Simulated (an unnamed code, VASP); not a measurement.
# PbSe in VASP and in the unnamed code

```
Pb Se
1.0
     0.00000    3.06065    3.06065
     3.06065    0.00000    3.06065
     3.06065    3.06065    0.00000
Pb Se
1 1
Direct
  0.00000 0.00000 0.00000
  0.50000 0.50000 0.50000
```

Alike in both runs: task single point; functional LDA; k mesh 6 × 6 × 6; occupations gaussian, width 0.1 eV; no spin polarisation.

```csv
,VASP,unnamed code
version,VASP 6.6.1,unnamed code
potentials or method,"VASP PAW LDA potentials, release 64 (Pb_d, Se), cutoff 500 eV","scalar-relativistic, plane waves, PAW"
valence electrons in the cell,20,30
```

```tsv
	VASP	unnamed code	unnamed code less VASP
gap on the k mesh at the Fermi level (eV)	0.16	0.19	+0.028
least direct gap on the mesh (eV)	0.16	0.19	+0.028
pressure (GPa)	-2.1	-2.2	-0.09
```

LDA's correlation is that of Perdew and Zunger in VASP and of Perdew and Wang (1992) in the unnamed code. VASP's potentials hold 20 valence electrons a cell and the unnamed code's 30, so a difference there can come from the potentials and not from the codes.

Neither program's run includes spin-orbit coupling.

Time and hardware:

|  | VASP | unnamed code |
| --- | --- | --- |
| wall time | not given | 1.2 s |
| run on | 1 core | 2 threads |
| processor | Intel Xeon 6975P-C (Granite Rapids) | Intel Xeon Platinum 8259CL (Skylake/Cascade Lake) |
| launch command | `mpirun -np 1 vasp_std > vasp.out` | `dft run input.yaml --threads 2 --pin off --max-ram 5120MiB --backend cpu --events-out ev --progress --plain --runs-dir out` |

Each time is that of a single run on a shared host, so it is rough. A run may also have computed things that aren't shown. The unnamed code was a development build. These times show the scale of the cost.
